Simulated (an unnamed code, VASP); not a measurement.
# Two plane-wave programs on CsCl

```
Cs Cl
1.0
     4.14018    0.00000    0.00000
     0.00000    4.14018    0.00000
     0.00000    0.00000    4.14018
Cs Cl
1 1
Cartesian
  0.0000 0.0000 0.0000
  2.0701 2.0701 2.0701
```

Alike in both runs: functional r2SCAN; k mesh 10 × 10 × 10; occupations fermi-dirac, width 0.1 eV; no spin polarisation.

The unnamed code relaxed the structure, and its values are those at the end. VASP's run is a single point on that final structure, the one shown.

```csv
,VASP,unnamed code
version,VASP 6.6.1,unnamed code
potentials or method,"VASP PAW PBE potentials, release 64 (Cs_sv, Cl)","PAW with the unnamed code's default frozen-core files, scalar-relativistic"
plane-wave cutoff (eV),550,500
valence electrons in the cell,16,16
```

|  | VASP | unnamed code | unnamed code less VASP |
| --- | --- | --- | --- |
| gap on the k mesh at the Fermi level (eV) | 5.91 | 5.91 | +0.003 |
| pressure (GPa) | 0.0 | 0.0 | -0.04 |

VASP's potentials were made for PBE, not for r2SCAN.

Neither program's run includes spin-orbit coupling.

Run times:

- unnamed code: 24 s of wall time on 1 thread of an Intel Xeon Platinum 8488C (Sapphire Rapids), started by `dft run input.yaml --threads 1 --pin off --max-ram 3072MiB --backend cpu --events-out ev --progress --plain --runs-dir out`.

Each time is that of a single run on a shared host, so it is rough. The unnamed code's time covers its whole relaxation, of 4 steps. The unnamed code was a development build. These times show the scale of the cost.
